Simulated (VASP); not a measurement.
# GaAg2SbS (P4mm) in VASP: single point with PBE

Aim: the single point of GaAg2SbS with PBE.

Everything below comes from runs of VASP 6.6.1. Logs are shortened: lines on timing, memory, paths and dates and some standing lists are left out, and cuts for length are marked.

## 1. The cell of the first run

The structure is tetragonal, space group P4mm (No. 99). Conventional cell: a = 4.091 Å, b = 4.091 Å, c = 7.042 Å, α = 90.00°, β = 90.00°, γ = 90.00°. Within 3.1 Å of Ga (site symmetry 4mm) lie 1 S at 2.36 Å and 4 Sb at 3.05 Å. Ag (site symmetry 2mm) has 2 S at 2.57 Å and 4 Ag at 2.89 Å and 2 Sb at 2.97 Å within 3.4 Å. Within 3.9 Å of Sb (site symmetry 4mm) lie 4 Ag at 2.97 Å and 4 Ga at 3.05 Å. Within 3.1 Å of S (site symmetry 4mm) lie 1 Ga at 2.36 Å and 4 Ag at 2.57 Å.

The cell was generated, and may not be a known phase.

## 2. Single point, PBE

The input, INCAR:

```
PREC = Accurate
ENCUT = 500
EDIFF = 1E-6
ISMEAR = 0
SIGMA = 0.1
LREAL = F
LASPH = T
NELM = 120
ALGO = Normal
ISIF = 2
LWAVE = F
LCHARG = F
GGA = PE
NBANDS = 31
GGA_COMPAT = F
```

The input, KPOINTS:

```
regular mesh
0
Gamma
  4 4 4
```

The input, POSCAR:

```
GaAg2SbS
1.0
    4.0907466353      0.0000000000      0.0000000000
    0.0000000000      4.0907466353      0.0000000000
    0.0000000000      0.0000000000      7.0420483851
Ga Ag Sb S
1 2 1 1
Direct
    0.5000000000      0.5000000000      0.6332580804
    0.0000000000      0.5000000000      0.0763200402
    0.5000000000      0.0000000000      0.0763200402
    0.0000000000      0.0000000000      0.7712589067
    0.5000000000      0.5000000000      0.2983094527
```

Potentials or basis: VASP PAW PBE potentials, release 64 (Ga_d, Ag, Sb, S).

On the command line:

```console
cat potpaw_PBE.64/Ga_d/POTCAR potpaw_PBE.64/Ag/POTCAR potpaw_PBE.64/Sb/POTCAR potpaw_PBE.64/S/POTCAR > POTCAR
mpirun -np 1 vasp_std > vasp.out
```

OUTCAR:

```text
PREC = Accurate
   ENCUT = 500
   EDIFF = 1E-6
   ISMEAR = 0
   LREAL = F
   LASPH = T
   NELM = 120
   ISIF = 2
   GGA = PE

 ion  position               nearest neighbor table
   1  0.500  0.500  0.633-   5 2.36   4 3.05   4 3.05   4 3.05   4 3.05
   2  0.000  0.500  0.076-   5 2.57   5 2.57   3 2.89   3 2.89   3 2.89   3 2.89   4 2.97   4 2.97

   3  0.500  0.000  0.076-   5 2.57   5 2.57   2 2.89   2 2.89   2 2.89   2 2.89   4 2.97   4 2.97

   4  0.000  0.000  0.771-   2 2.97   3 2.97   2 2.97   3 2.97   1 3.05   1 3.05   1 3.05   1 3.05

   5  0.500  0.500  0.298-   1 2.36   2 2.57   3 2.57   3 2.57   2 2.57

  LATTYP: Found a simple tetragonal cell.
 ALAT       =     4.0907466353
 C/A-ratio  =     1.7214579667

  Lattice vectors:

 A1 = (   4.0907466353,   0.0000000000,   0.0000000000)
 A2 = (   0.0000000000,   4.0907466353,   0.0000000000)
 A3 = (   0.0000000000,   0.0000000000,   7.0420483851)

Analysis of symmetry for initial positions (statically):
=====================================================================
 Subroutine PRICEL returns:
 Original cell was already a primitive cell.

 Routine SETGRP: Setting up the symmetry group for a
 simple tetragonal supercell.

 Subroutine GETGRP returns: Found  8 space group operations
 (whereof  8 operations were pure point group operations)
 out of a pool of 16 trial point group operations.

The static configuration has the point symmetry C_4v.

Analysis of symmetry for dynamics (positions and initial velocities):
=====================================================================
 Subroutine PRICEL returns:
 Original cell was already a primitive cell.

 Routine SETGRP: Setting up the symmetry group for a
 simple tetragonal supercell.

 Subroutine GETGRP returns: Found  8 space group operations
 (whereof  8 operations were pure point group operations)
 out of a pool of 16 trial point group operations.

The dynamic configuration has the point symmetry C_4v.

 Subroutine INISYM returns: Found  8 space group operations
 (whereof  8 operations are pure point group operations),
 and found     1 'primitive' translations

----------------------------------------------------------------------------------------

                                     Primitive cell

  volume of cell :     117.8431

  direct lattice vectors                    reciprocal lattice vectors
     4.090746635  0.000000000  0.000000000     0.244454152  0.000000000  0.000000000
     0.000000000  4.090746635  0.000000000     0.000000000  0.244454152  0.000000000
     0.000000000  0.000000000  7.042048385     0.000000000  0.000000000  0.142004136

  length of vectors
     4.090746635  4.090746635  7.042048385     0.244454152  0.244454152  0.142004136

  position of ions in fractional coordinates (direct lattice)
     0.500000000  0.500000000  0.633258080
     0.000000000  0.500000000  0.076320040
     0.500000000  0.000000000  0.076320040
     0.000000000  0.000000000  0.771258907
     0.500000000  0.500000000  0.298309453

  ion indices of the primitive-cell ions
   primitive index   ion index
                 1           1
                 2           2
                 3           3
                 4           4
                 5           5

----------------------------------------------------------------------------------------

 KPOINTS: regular mesh

Automatic generation of k-mesh.
 Grid dimensions read from file:
 generate k-points for:    4    4    4

 Generating k-lattice:

  Cartesian coordinates                     Fractional coordinates (reciprocal lattice)
     0.061113538  0.000000000  0.000000000     0.250000000  0.000000000  0.000000000
     0.000000000  0.061113538  0.000000000     0.000000000  0.250000000  0.000000000
     0.000000000  0.000000000  0.035501034     0.000000000  0.000000000  0.250000000

  Length of vectors
     0.061113538  0.061113538  0.035501034

  Shift w.r.t. Gamma in fractional coordinates (k-lattice)
     0.000000000  0.000000000  0.000000000

 Subroutine IBZKPT returns following result:
 ===========================================

 Found     18 irreducible k-points:

 Following reciprocal coordinates:
            Coordinates               Weight
  0.000000  0.000000  0.000000      1.000000
  0.250000  0.000000  0.000000      4.000000
  0.500000  0.000000  0.000000      2.000000
  0.250000  0.250000  0.000000      4.000000
  0.500000  0.250000  0.000000      4.000000
  0.500000  0.500000  0.000000      1.000000
[... 10 lines left out ...]
  0.500000  0.250000  0.500000      4.000000
  0.500000  0.500000  0.500000      1.000000
   k-points           NKPTS =     18   k-points in BZ     NKDIM =     18   number of bands    NBANDS=     31
   number of dos      NEDOS =    301   number of ions     NIONS =      5
   total plane-waves  NPLWV =  48600
   dimension x,y,z NGX =    30 NGY =   30 NGZ =   54
   dimension x,y,z NGXF=    60 NGYF=   60 NGZF=  108
   ions per type =               1   2   1   1
   NGX,Y,Z   is equivalent  to a cutoff of  12.19, 12.19, 12.75 a.u.
   NGXF,Y,Z  is equivalent  to a cutoff of  24.38, 24.38, 25.50 a.u.
 SYSTEM =  unknown system
   PREC   = accura    normal or accurate (medium, high low for compatibility)
   ISTART =      0    job   : 0-new  1-cont  2-samecut
   ICHARG =      2    charge: 1-file 2-atom 10-const
   ISPIN  =      1    spin polarized calculation?
   LNONCOLLINEAR =      F non collinear calculations
   LSORBIT =      F    spin-orbit coupling
   LASPH  =      T    aspherical Exc in radial PAW
   ENCUT  =  500.0 eV  36.75 Ry    6.06 a.u.   7.46  7.46 12.84*2*pi/ulx,y,z
   NELM   =    120;   NELMIN=  2; NELMDL= -5     # of ELM steps
   EDIFF  = 0.1E-05   stopping-criterion for ELM
   LREAL  =      F    real-space projection
   EDIFFG = 0.1E-04   stopping-criterion for IOM
   NSW    =      0    number of steps for IOM
   IBRION =     -1    ionic relax: 0-MD 1-quasi-New 2-CG
   NFREE  =      0    steps in history (QN), initial steepest desc. (CG)
   ISIF   =      2    stress and relaxation
   ISYM   =      2    0-nonsym 1-usesym 2-fastsym
   POTIM  = 0.5000    time-step for ionic-motion
   TEBEG  =    0.0;   TEEND  =   0.0 temperature during run
   PSTRESS=    0.0 pullay stress
   NELECT =      46.0000    total number of electrons
   NUPDOWN=      -1.0000    fix difference up-down
   EMIN   =  10.00;   EMAX   =-10.00  energy-range for DOS
   EFERMI =   0.00;   METHOD = LEGACY
   ISMEAR =     0;   SIGMA  =   0.10  broadening in eV -4-tet -1-fermi 0-gaus
   EFERMI_NEDOS =   21; number of points for ismear=-14 and -15
   IALGO  =     38    algorithm
   IMIX   =      4    mixing-type and parameters
     AMIX     =   0.40;   BMIX     =  1.00
     AMIX_MAG =   1.60;   BMIX_MAG =  1.00
  volume/ion in A,a.u.               =      23.57       159.05
  Fermi-wavevector in a.u.,A,eV,Ry     =   1.196445  2.260953 19.476475  1.431481
  Thomas-Fermi vector in A             =   2.332385
   LORBIT       =      0    0 simple, 1 ext, 2 COOP (PROOUT), +10 PAW based schemes
   GGA     = PE    functional components
   LHFCALC =     F    Hartree Fock is set to
   AEXX    =    0.0000 exact exchange contribution
   IVDW    =     0    specifies the selected vdW correction
   LEPSILON=     F    determine dielectric tensor
   LRPA    =     F    only Hartree local field effects (RPA)
 non-spin polarized calculation
 Gauss-broadening in eV      SIGMA  =   0.10
  energy-cutoff  :      500.00
  volume of cell :      117.84
 maximum number of plane-waves:      3034
 NGX is ok and might be reduce to    30

 number of electron      46.0000021 magnetization

 Free energy of the ion-electron system (eV)
  ---------------------------------------------------
  ext. energy  EPLUGINS =         0.00000000
  ---------------------------------------------------
  free energy    TOTEN  =       -16.76166874 eV

  energy without entropy =      -16.75497999  energy(sigma->0) =      -16.75832436

 E-fermi :   5.1585     XC(G=0):  -9.8730

 val. band max:        5.1354377789   @ k =   0.0000   0.0000   0.2500
 cond. band min:       5.1815329548   @ k =   0.2500   0.0000   0.5000
 fundamental gap:      0.0460951759
 Fermi energy:         5.1584857957

 k-point     1 :       0.0000    0.0000    0.0000
  band No.  band energies     occupation
      1      -9.5998      2.00000
      2      -9.5092      2.00000
      3      -9.5065      2.00000
      4      -9.4734      2.00000
      5      -9.4734      2.00000
      6      -7.7042      2.00000
[... 23 lines left out ...]
     30      11.1298      0.00000
     31      11.7751      0.00000

 k-point     2 :       0.2500    0.0000    0.0000
  band No.  band energies     occupation
      1      -9.5944      2.00000
      2      -9.5115      2.00000
      3      -9.5033      2.00000
      4      -9.4784      2.00000
      5      -9.4725      2.00000
      6      -7.5945      2.00000
[... 23 lines left out ...]
     30      11.3489      0.00000
     31      11.7590      0.00000

 k-point     3 :       0.5000    0.0000    0.0000
  band No.  band energies     occupation
      1      -9.5891      2.00000
      2      -9.5164      2.00000
      3      -9.4971      2.00000
      4      -9.4835      2.00000
      5      -9.4716      2.00000
      6      -7.4815      2.00000
[... 23 lines left out ...]
     30      11.5131      0.00000
     31      11.5470      0.00000

 k-point     4 :       0.2500    0.2500    0.0000
  band No.  band energies     occupation
      1      -9.5897      2.00000
      2      -9.5201      2.00000
      3      -9.4969      2.00000
      4      -9.4773      2.00000
      5      -9.4764      2.00000
      6      -7.5013      2.00000
[... 431 lines left out ...]
     30      11.2854      0.00000
     31      11.9596      0.00000

 k-point    17 :       0.5000    0.2500    0.5000
  band No.  band energies     occupation
      1      -9.5839      2.00000
      2      -9.5284      2.00000
      3      -9.4903      2.00000
      4      -9.4815      2.00000
      5      -9.4756      2.00000
      6      -7.4046      2.00000
[... 23 lines left out ...]
     30      11.4151      0.00000
     31      12.6110      0.00000

 k-point    18 :       0.5000    0.5000    0.5000
  band No.  band energies     occupation
      1      -9.5808      2.00000
      2      -9.5395      2.00000
      3      -9.4833      2.00000
      4      -9.4799      2.00000
      5      -9.4799      2.00000
      6      -7.3277      2.00000
[... 23 lines left out ...]
     30      10.3645      0.00000
     31      11.9019      0.00000

------------------------ aborting loop because EDIFF is reached ----------------------------------------

  FORCE on cell =-STRESS in cart. coord.  units (eV):
  Direction    XX          YY          ZZ          XY          YZ          ZX
  --------------------------------------------------------------------------------------
  -------------------------------------------------------------------------------------
  Total       -0.0358059     -0.0358059     -0.0137311      0.0000000      0.0000000     -0.0000000
  in kB       -0.4868118     -0.4868118     -0.1866860      0.0000000      0.0000000     -0.0000000
  external PRESSURE =      -0.3867699 kB  Pullay stress =       0.0000000 kB

 VOLUME and BASIS-vectors are now :
 -----------------------------------------------------------------------------
  energy-cutoff  :      500.00
  volume of cell :      117.84
      direct lattice vectors                 reciprocal lattice vectors
     4.090746635  0.000000000  0.000000000     0.244454152  0.000000000  0.000000000
     0.000000000  4.090746635  0.000000000     0.000000000  0.244454152  0.000000000
     0.000000000  0.000000000  7.042048385     0.000000000  0.000000000  0.142004136

 POSITION                                       TOTAL-FORCE (eV/Angst)
 -----------------------------------------------------------------------------------
      2.04537      2.04537      4.45943         0.000000     -0.000000      0.009614
      0.00000      2.04537      0.53745         0.000000      0.000000      0.010774
      2.04537      0.00000      0.53745         0.000000      0.000000      0.010774
      0.00000      0.00000      5.43124         0.000000      0.000000     -0.002479
      2.04537      2.04537      2.10071         0.000000      0.000000     -0.028683
 -----------------------------------------------------------------------------------
    total drift:                                0.000000      0.000000      0.000442

  FREE ENERGIE OF THE ION-ELECTRON SYSTEM (eV)
  ---------------------------------------------------
  free  energy   TOTEN  =       -16.7616687354 eV

  energy  without entropy=      -16.7549799914  energy(sigma->0) =      -16.75832436
```

Wall time 62 s (1 thread of Intel Xeon (Emerald Rapids), shared host); peak memory 0.25 GiB.

What came out:

| Property | Result |
| --- | --- |
| Free energy | -16.7617 eV |
| Pressure | 0.0 GPa |
| Largest force | 0.029 eV/Å |
| Band gap on the k mesh | zero (bands 23 and 24 overlap by 2.22 eV) |

Forces in eV/Å, atoms in the order of the input:
```
Ga   0.000  0.000  0.010
Ag   0.000  0.000  0.011
Ag   0.000  0.000  0.011
Sb   0.000  0.000 -0.002
S    0.000  0.000 -0.029
```

Levels at points of the mesh, in eV from the Fermi level:
```
           k point  band 21  band 22  band 23  band 24  band 25  band 26
(0.00, 0.00, 0.00)    -1.36    -0.73     0.33     0.33     1.81     4.00
(0.50, 0.00, 0.00)    -1.51    -0.66     0.92     1.89     3.11     3.13
(0.50, 0.50, 0.00)    -2.64    -2.04    -2.04    -1.00     1.85     1.85
(0.00, 0.00, 0.50)    -1.19    -0.47    -0.47    -0.36     3.13     4.03
(0.50, 0.00, 0.50)    -0.64    -0.57    -0.42     0.95     1.82     3.00
(0.50, 0.50, 0.50)    -1.66    -1.66    -1.39    -1.30     2.52     2.96
```

Caveat: the k points lie up to 0.38 Å⁻¹ apart, too coarse for converged energies and pressures of a metal; spin-orbit coupling is left out, which moves the levels of the heavy elements.

The gap in the log of VASP goes by the Fermi energy; the results here count the filled bands.